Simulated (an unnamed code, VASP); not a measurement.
Two plane-wave programs on InSb

INCAR

```
SYSTEM = InSb
PREC = Accurate
ENCUT = 520
EDIFF = 1E-6
ISMEAR = 0
SIGMA = 0.15
LREAL = .FALSE.
LASPH = .TRUE.
NELM = 100
ALGO = Fast
ISIF = 2
LWAVE = .FALSE.
LCHARG = .FALSE.
GGA = PE
IVDW = 12
NBANDS = 16
```

Contents of KPOINTS:

```
Automatic mesh
0
G
  14 14 14
  0 0 0
```

Contents of POSCAR:

```
InSb
1.0
    3.8220135653      0.2388758478      0.2388758478
    0.2388758478      3.8220135653      0.2388758478
    0.2388758478      0.2388758478      3.8220135653
In Sb
1 1
Direct
    0.0000000000      0.0000000000      0.0000000000
    0.5000000000      0.5000000000      0.5000000000
```

Input for the unnamed code:

```yaml
crystal:
  lattice:
    - [3.8220135653, 0.2388758478, 0.2388758478]
    - [0.2388758478, 3.8220135653, 0.2388758478]
    - [0.2388758478, 0.2388758478, 3.8220135653]
  atoms:
    - { symbol: In, position: [0.0, 0.0, 0.0] }
    - { symbol: Sb, position: [0.5, 0.5, 0.5] }
basis:
  ecutwfc: 420
kpoints:
  mp_grid: { grid: [14, 14, 14] }
hamiltonian:
  xc: pbe
  dispersion: d3bj
scf:
  occupations: { method: gaussian, width: 0.15 }
output:
  forces: true
  stress: true
  eigenvalues: true
```

Alike in both runs: task single point; functional PBE; dispersion D3(BJ); k mesh 14 × 14 × 14; occupations gaussian, width 0.15 eV; no spin polarisation.

```csv
,VASP,unnamed code
version,VASP 6.6.1,unnamed code
potentials or method,"VASP PAW PBE potentials, release 64 (In_d, Sb)","scalar-relativistic, plane waves, PAW"
plane-wave cutoff (eV),520,420
valence electrons in the cell,18,28
```

```tsv
	VASP	unnamed code	unnamed code less VASP
gap on the k mesh at the Fermi level (eV)	none	none	-
pressure (GPa)	-1.6	-1.5	+0.09
traceless stress, the component that is largest in VASP (GPa)	-0.61	-0.61	+0.004
```

A gap of «none» marks a metal or a gap that the smearing closes. VASP's potentials hold 18 valence electrons a cell and the unnamed code's 28, so a difference there can come from the potentials and not from the codes.

Neither program's run includes spin-orbit coupling.

Run times:

- unnamed code: 17 s of wall time on 1 thread of an Intel Xeon at 2.7 GHz, started by `dft run input.yaml --threads 1 --pin off --max-ram 2560MiB --backend cpu --events-out ev --progress --plain --runs-dir out`.

Each run was timed once on a shared host, so it is rough. A time includes anything else that the run computed. The unnamed code was a development build.
